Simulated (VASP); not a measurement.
# NaCl (Fm-3m) in VASP: a series of runs

The runs below take NaCl through single point, relaxation of the atoms, with PBE.

Everything below comes from runs of VASP 6.6.1. Logs are shortened: lines on timing, memory, paths and dates and some standing lists are left out, and cuts for length are marked.

## 1. The cell of the first run

Symmetry: Fm-3m, No. 225, cubic system. Conventional cell: a = 5.719 Å, b = 5.719 Å, c = 5.719 Å, α = 90.00°, β = 90.00°, γ = 90.00°. Within 3.8 Å of Na (site symmetry m-3m) lie 6 Cl at 2.86 Å. Within 3.8 Å of Cl (site symmetry m-3m) lie 6 Na at 2.86 Å.

## 2. Single point, PBE

The input, INCAR:

```
ALGO     = Normal         # electronic algorithm
EDIFF    = 1E-6           # SCF threshold, eV
ENCUT    = 520            # plane-wave cutoff, eV
GGA      = PE             # functional
ISIF     = 2              # what is computed and relaxed
ISMEAR   = -1             # smearing method
LASPH    = True           # aspherical terms in the spheres
LCHARG   = False          # write CHGCAR
LREAL    = False          # projectors in reciprocal space
LWAVE    = False          # write WAVECAR
NBANDS   = 14             # bands
NELM     = 80             # most SCF steps
PREC     = Accurate       # precision mode
SIGMA    = 0.1            # smearing width, eV
```

The input, KPOINTS:

```
k-points
0
Gamma
  8 8 8
```

The input, POSCAR:

```
NaCl
1.0
    0.0000000000      2.8594500000      2.8594500000
    2.8594500000      0.0000000000      2.8594500000
    2.8594500000      2.8594500000      0.0000000000
Na Cl
1 1
Direct
    0.0000000000      0.0000000000      0.0000000000
    0.5000000000      0.5000000000      0.5000000000
```

Potentials or basis: VASP PAW PBE potentials, release 64 (Na_pv, Cl).

On the command line:

```
cat potpaw_PBE.64/Na_pv/POTCAR potpaw_PBE.64/Cl/POTCAR > POTCAR
mpirun -np 1 vasp_std > vasp.out
```

OUTCAR:

```text
EDIFF = 1E-6
   ENCUT = 520
   GGA = PE
   ISIF = 2
   ISMEAR = -1
   LASPH = True
   LREAL = False
   NELM = 80
   PREC = Accurate

 ion  position               nearest neighbor table
   1  0.000  0.000  0.000-
   2  0.500  0.500  0.500-

  LATTYP: Found a face centered cubic cell.
 ALAT       =     5.7189000000

  Lattice vectors:

 A1 = (   0.0000000000,   2.8594500000,   2.8594500000)
 A2 = (   2.8594500000,   0.0000000000,   2.8594500000)
 A3 = (   2.8594500000,   2.8594500000,   0.0000000000)

Analysis of symmetry for initial positions (statically):
=====================================================================
 Subroutine PRICEL returns:
 Original cell was already a primitive cell.

 Routine SETGRP: Setting up the symmetry group for a
 face centered cubic supercell.

 Subroutine GETGRP returns: Found 48 space group operations
 (whereof 48 operations were pure point group operations)
 out of a pool of 48 trial point group operations.

The static configuration has the point symmetry O_h .

Analysis of symmetry for dynamics (positions and initial velocities):
=====================================================================
 Subroutine PRICEL returns:
 Original cell was already a primitive cell.

 Routine SETGRP: Setting up the symmetry group for a
 face centered cubic supercell.

 Subroutine GETGRP returns: Found 48 space group operations
 (whereof 48 operations were pure point group operations)
 out of a pool of 48 trial point group operations.

The dynamic configuration has the point symmetry O_h .

 Subroutine INISYM returns: Found 48 space group operations
 (whereof 48 operations are pure point group operations),
 and found     1 'primitive' translations

----------------------------------------------------------------------------------------

                                     Primitive cell

  volume of cell :      46.7603

  direct lattice vectors                    reciprocal lattice vectors
     0.000000000  2.859450000  2.859450000    -0.174858802  0.174858802  0.174858802
     2.859450000  0.000000000  2.859450000     0.174858802 -0.174858802  0.174858802
     2.859450000  2.859450000  0.000000000     0.174858802  0.174858802 -0.174858802

  length of vectors
     4.043872971  4.043872971  4.043872971     0.302864328  0.302864328  0.302864328

  position of ions in fractional coordinates (direct lattice)
     0.000000000  0.000000000  0.000000000
     0.500000000  0.500000000  0.500000000

  ion indices of the primitive-cell ions
   primitive index   ion index
                 1           1
                 2           2

----------------------------------------------------------------------------------------

 KPOINTS: k-points

Automatic generation of k-mesh.
 Grid dimensions read from file:
 generate k-points for:    8    8    8

 Generating k-lattice:

  Cartesian coordinates                     Fractional coordinates (reciprocal lattice)
    -0.021857350  0.021857350  0.021857350     0.125000000  0.000000000  0.000000000
     0.021857350 -0.021857350  0.021857350     0.000000000  0.125000000  0.000000000
     0.021857350  0.021857350 -0.021857350     0.000000000  0.000000000  0.125000000

  Length of vectors
     0.037858041  0.037858041  0.037858041

  Shift w.r.t. Gamma in fractional coordinates (k-lattice)
     0.000000000  0.000000000  0.000000000

 Subroutine IBZKPT returns following result:
 ===========================================

 Found     29 irreducible k-points:

 Following reciprocal coordinates:
            Coordinates               Weight
  0.000000  0.000000  0.000000      1.000000
  0.125000  0.000000  0.000000      8.000000
  0.250000  0.000000  0.000000      8.000000
  0.375000  0.000000  0.000000      8.000000
  0.500000  0.000000  0.000000      4.000000
  0.125000  0.125000  0.000000      6.000000
[... 16 lines left out ...]
  0.500000  0.250000  0.125000     48.000000
 -0.375000  0.250000  0.125000     24.000000
 [... further k-points ...]
   k-points           NKPTS =     29   k-points in BZ     NKDIM =     29   number of bands    NBANDS=     14
   number of dos      NEDOS =    301   number of ions     NIONS =      2
   total plane-waves  NPLWV =  27000
   dimension x,y,z NGX =    30 NGY =   30 NGZ =   30
   dimension x,y,z NGXF=    60 NGYF=   60 NGZF=   60
   ions per type =               1   1
   NGX,Y,Z   is equivalent  to a cutoff of  12.33, 12.33, 12.33 a.u.
   NGXF,Y,Z  is equivalent  to a cutoff of  24.67, 24.67, 24.67 a.u.
 SYSTEM =  unknown system
   PREC   = accura    normal or accurate (medium, high low for compatibility)
   ISTART =      0    job   : 0-new  1-cont  2-samecut
   ICHARG =      2    charge: 1-file 2-atom 10-const
   ISPIN  =      1    spin polarized calculation?
   LNONCOLLINEAR =      F non collinear calculations
   LSORBIT =      F    spin-orbit coupling
   LASPH  =      T    aspherical Exc in radial PAW
   ENCUT  =  520.0 eV  38.22 Ry    6.18 a.u.   7.52  7.52  7.52*2*pi/ulx,y,z
   NELM   =     80;   NELMIN=  2; NELMDL= -5     # of ELM steps
   EDIFF  = 0.1E-05   stopping-criterion for ELM
   LREAL  =      F    real-space projection
   EDIFFG = 0.1E-04   stopping-criterion for IOM
   NSW    =      0    number of steps for IOM
   IBRION =     -1    ionic relax: 0-MD 1-quasi-New 2-CG
   NFREE  =      0    steps in history (QN), initial steepest desc. (CG)
   ISIF   =      2    stress and relaxation
   ISYM   =      2    0-nonsym 1-usesym 2-fastsym
   POTIM  = 0.5000    time-step for ionic-motion
   TEBEG  =    0.0;   TEEND  =   0.0 temperature during run
   PSTRESS=    0.0 pullay stress
   NELECT =      14.0000    total number of electrons
   NUPDOWN=      -1.0000    fix difference up-down
   EMIN   =  10.00;   EMAX   =-10.00  energy-range for DOS
   EFERMI =   0.00;   METHOD = LEGACY
   ISMEAR =    -1;   SIGMA  =   0.10  broadening in eV -4-tet -1-fermi 0-gaus
   EFERMI_NEDOS =   21; number of points for ismear=-14 and -15
   IALGO  =     38    algorithm
   IMIX   =      4    mixing-type and parameters
     AMIX     =   0.40;   BMIX     =  1.00
     AMIX_MAG =   1.60;   BMIX_MAG =  1.00
  volume/ion in A,a.u.               =      23.38       157.78
  Fermi-wavevector in a.u.,A,eV,Ry     =   1.095196  2.069619 16.319553  1.199453
  Thomas-Fermi vector in A             =   2.231515
   LORBIT       =      0    0 simple, 1 ext, 2 COOP (PROOUT), +10 PAW based schemes
   GGA     = PE    functional components
   LHFCALC =     F    Hartree Fock is set to
   AEXX    =    0.0000 exact exchange contribution
   IVDW    =     0    specifies the selected vdW correction
   LEPSILON=     F    determine dielectric tensor
   LRPA    =     F    only Hartree local field effects (RPA)
 non-spin polarized calculation
  energy-cutoff  :      520.00
  volume of cell :       46.76
 maximum number of plane-waves:      1283
   NGX = 15   NGY = 15   NGZ = 15

 number of electron      13.9999994 magnetization

 Free energy of the ion-electron system (eV)
  ---------------------------------------------------
  ext. energy  EPLUGINS =         0.00000000
  ---------------------------------------------------
  free energy    TOTEN  =        -6.77747119 eV

  energy without entropy =       -6.77747119  energy(sigma->0) =       -6.77747119

 E-fermi :   1.2916     XC(G=0):  -7.9897

 val. band max:       -0.9653387822   @ k =   0.0000   0.0000   0.0000
 cond. band min:       3.9853077123   @ k =   0.0000   0.0000   0.0000
 fundamental gap:      4.9506464945
 Fermi energy:         1.2916058526

 k-point     1 :       0.0000    0.0000    0.0000
  band No.  band energies     occupation
      1     -21.8680      2.00000
      2     -21.8680      2.00000
      3     -21.8680      2.00000
      4     -13.5341      2.00000
      5      -0.9653      2.00000
      6      -0.9653      2.00000
      7      -0.9653      2.00000
      8       3.9853      0.00000
      9      10.1089      0.00000
     10      10.1089      0.00000
     11      10.1089      0.00000
     12      12.2165      0.00000
     13      12.2165      0.00000
     14      13.7531      0.00000

 k-point     2 :       0.1250    0.0000    0.0000
  band No.  band energies     occupation
      1     -21.8715      2.00000
      2     -21.8683      2.00000
      3     -21.8683      2.00000
      4     -13.4925      2.00000
      5      -1.3103      2.00000
      6      -1.0025      2.00000
      7      -1.0025      2.00000
      8       4.4640      0.00000
      9       9.5614      0.00000
     10      10.2897      0.00000
     11      10.2897      0.00000
     12      11.9377      0.00000
     13      11.9377      0.00000
     14      14.6053      0.00000

 k-point     3 :       0.2500    0.0000    0.0000
  band No.  band energies     occupation
      1     -21.8800      2.00000
      2     -21.8689      2.00000
      3     -21.8689      2.00000
      4     -13.3896      2.00000
      5      -1.9923      2.00000
      6      -1.0895      2.00000
      7      -1.0895      2.00000
      8       5.4344      0.00000
      9       8.9457      0.00000
     10      10.3451      0.00000
     11      10.3451      0.00000
     12      12.1412      0.00000
     13      12.1412      0.00000
     14      14.3204      0.00000

 k-point     4 :       0.3750    0.0000    0.0000
  band No.  band energies     occupation
      1     -21.8884      2.00000
      2     -21.8696      2.00000
      3     -21.8696      2.00000
      4     -13.2828      2.00000
      5      -2.5553      2.00000
      6      -1.1730      2.00000
      7      -1.1730      2.00000
      8       6.0908      0.00000
      9       9.0317      0.00000
     10      10.0432      0.00000
     11      10.0432      0.00000
     12      13.4578      0.00000
     13      13.4578      0.00000
     14      13.8336      0.00000

 k-point     5 :       0.5000    0.0000    0.0000
  band No.  band energies     occupation
      1     -21.8918      2.00000
      2     -21.8698      2.00000
      3     -21.8698      2.00000
      4     -13.2374      2.00000
      5      -2.7668      2.00000
      6      -1.2067      2.00000
      7      -1.2067      2.00000
      8       6.2318      0.00000
      9       9.3225      0.00000
     10       9.9029      0.00000
     11       9.9029      0.00000
[... 276 lines left out ...]
 k-point    22 :       0.3750    0.2500    0.1250
  band No.  band energies     occupation
      1     -21.8813      2.00000
      2     -21.8726      2.00000
      3     -21.8700      2.00000
      4     -13.3218      2.00000
      5      -2.1301      2.00000
      6      -1.3966      2.00000
      7      -1.1964      2.00000
      8       6.2540      0.00000
      9       8.3641      0.00000
     10       9.4508      0.00000
     11      11.0640      0.00000
     12      11.4954      0.00000
     13      13.6300      0.00000
     14      16.7138      0.00000

 k-point    23 :       0.5000    0.2500    0.1250
  band No.  band energies     occupation
      1     -21.8854      2.00000
      2     -21.8744      2.00000
      3     -21.8710      2.00000
      4     -13.2418      2.00000
      5      -2.4000      2.00000
      6      -1.6003      2.00000
      7      -1.2956      2.00000
      8       7.0331      0.00000
      9       8.4524      0.00000
     10       8.8793      0.00000
     11      10.7888      0.00000
     12      12.5853      0.00000
     13      14.8173      0.00000
     14      15.3334      0.00000

 k-point    24 :      -0.3750    0.2500    0.1250
  band No.  band energies     occupation
      1     -21.8872      2.00000
      2     -21.8748      2.00000
      3     -21.8716      2.00000
      4     -13.2081      2.00000
      5      -2.5083      2.00000
      6      -1.6722      2.00000
      7      -1.3452      2.00000
      8       7.2559      0.00000
      9       8.3841      0.00000
     10       9.1345      0.00000
     11      10.6111      0.00000
     12      13.1683      0.00000
     13      14.3736      0.00000
     14      15.4357      0.00000

 [... further k-points ...]

------------------------ aborting loop because EDIFF is reached ----------------------------------------

  FORCE on cell =-STRESS in cart. coord.  units (eV):
  Direction    XX          YY          ZZ          XY          YZ          ZX
  --------------------------------------------------------------------------------------
  -------------------------------------------------------------------------------------
  Total       -0.0886272     -0.0886272     -0.0886272      0.0000000      0.0000000      0.0000000
  in kB       -3.0366868     -3.0366868     -3.0366868      0.0000000      0.0000000      0.0000000
  external PRESSURE =      -3.0366868 kB  Pullay stress =       0.0000000 kB

 VOLUME and BASIS-vectors are now :
 -----------------------------------------------------------------------------
  energy-cutoff  :      520.00
  volume of cell :       46.76
      direct lattice vectors                 reciprocal lattice vectors
     0.000000000  2.859450000  2.859450000    -0.174858802  0.174858802  0.174858802
     2.859450000  0.000000000  2.859450000     0.174858802 -0.174858802  0.174858802
     2.859450000  2.859450000  0.000000000     0.174858802  0.174858802 -0.174858802

 POSITION                                       TOTAL-FORCE (eV/Angst)
 -----------------------------------------------------------------------------------
      0.00000      0.00000      0.00000        -0.000000     -0.000000      0.000000
      2.85945      2.85945      2.85945         0.000000      0.000000      0.000000
 -----------------------------------------------------------------------------------
    total drift:                                0.000000      0.000000      0.000000

  FREE ENERGIE OF THE ION-ELECTRON SYSTEM (eV)
  ---------------------------------------------------
  free  energy   TOTEN  =        -6.7774711867 eV

  energy  without entropy=       -6.7774711866  energy(sigma->0) =       -6.77747119
```

Run time: 14 s. Hardware: 1 thread of Intel Xeon Platinum 8488C (Sapphire Rapids), shared host; peak memory 0.16 GiB.

What came out:

```yaml
Free_energy: -6.7775 eV
Pressure: -0.3 GPa
Band_gap_on_the_k_mesh: 4.95 eV
```

A k mesh can miss the band edges.

## 3. Relaxation of the atoms, PBE

The input, INCAR:

```
SYSTEM = NaCl
  ALGO = Normal
  EDIFF = 1E-6
  EDIFFG = -0.03
  ENCUT = 520
  GGA = PE
  IBRION = 2
  ISIF = 2
  ISMEAR = -1
  LASPH = .TRUE.
  LCHARG = .FALSE.
  LREAL = .FALSE.
  LWAVE = .FALSE.
  NELM = 80
  NSW = 80
  PREC = Accurate
  SIGMA = 0.1
```

The input, KPOINTS:

```
k-points
0
G
  8 8 8
  0 0 0
```

POSCAR is that of step 2.

Potentials or basis: VASP PAW PBE potentials, release 64 (Na_pv, Cl).

On the command line:

```
cat potpaw_PBE.64/Na_pv/POTCAR potpaw_PBE.64/Cl/POTCAR > POTCAR
mpirun -np 1 vasp_std > vasp.out
```

It took 10 s on 1 thread of Intel Xeon Platinum 8488C (Sapphire Rapids), shared host; peak memory 0.16 GiB.

It converged, with:

| Item | Value |
| --- | --- |
| Free energy | -6.7775 eV |
| Pressure after relaxing | -0.3 GPa |
| Band gap on the k mesh | 4.95 eV |

Final structure:
```yaml
crystal:
  lattice:
    - [0.00000, 2.85945, 2.85945]
    - [2.85945, 0.00000, 2.85945]
    - [2.85945, 2.85945, 0.00000]
  atoms:
    - { symbol: Na, position: [0.00000, 0.00000, 0.00000] }
    - { symbol: Cl, position: [0.50000, 0.50000, 0.50000] }
```

Levels at points of the mesh, in eV from the valence-band top:
| k point | band 4 | band 5 | band 6 | band 7 | band 8 | band 9 | band 10 | band 11 |
| --- | --- | --- | --- | --- | --- | --- | --- | --- |
| (0.00, 0.00, 0.00) | -12.57 | 0.00 | 0.00 | 0.00 | 4.95 | 11.07 | 11.07 | 11.07 |
| (0.50, 0.00, 0.00) | -12.27 | -1.80 | -0.24 | -0.24 | 7.20 | 10.29 | 10.87 | 10.87 |
| (0.50, 0.50, 0.00) | -12.23 | -1.55 | -0.56 | -0.56 | 7.41 | 8.11 | 11.03 | 14.41 |

Caveat: the relaxation stopped at its first step, so nothing moved. A k mesh can miss the band edges.
